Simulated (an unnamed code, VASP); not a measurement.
Au in VASP and in the unnamed code

```xyz
2
Lattice="2.7290 0.0000 0.0000 -1.3645 2.3634 0.0000 0.0000 0.0000 5.5107" Properties=species:S:1:pos:R:3 pbc="T T T"
Au    0.0000    1.5756    4.1330
Au    1.3645    0.7878    1.3777
```

Alike in both runs: task single point; functional LDA; k mesh 21 × 21 × 12; occupations gaussian, width 0.15 eV; no spin polarisation.

|  | VASP | unnamed code |
| --- | --- | --- |
| version | VASP 6.6.1 | unnamed code |
| potentials or method | VASP PAW LDA potentials, release 64 (Au) | scalar-relativistic, plane waves, PAW |
| plane-wave cutoff (eV) | 520 | 420 |
| valence electrons in the cell | 22 | 38 |

The unnamed code gave:

| Quantity | Value |
| --- | --- |
| gap on the k mesh at the Fermi level (eV) | none |
| pressure (GPa) | -2.6 |
| traceless stress, the component that is largest in VASP (GPa) | -8.48 |

**Question.** Estimate VASP's values.

**Answer.** gap on the k mesh at the Fermi level (eV): none; pressure (GPa): -2.2; traceless stress, the component that is largest in VASP (GPa): -9.02.

LDA's correlation is that of Perdew and Zunger in VASP and of Perdew and Wang (1992) in the unnamed code. A gap of «none» marks a metal or a gap that the smearing closes. VASP's potentials hold 22 valence electrons a cell and the unnamed code's 38, so a difference there can come from the potentials and not from the codes.

Spin-orbit coupling is off throughout.
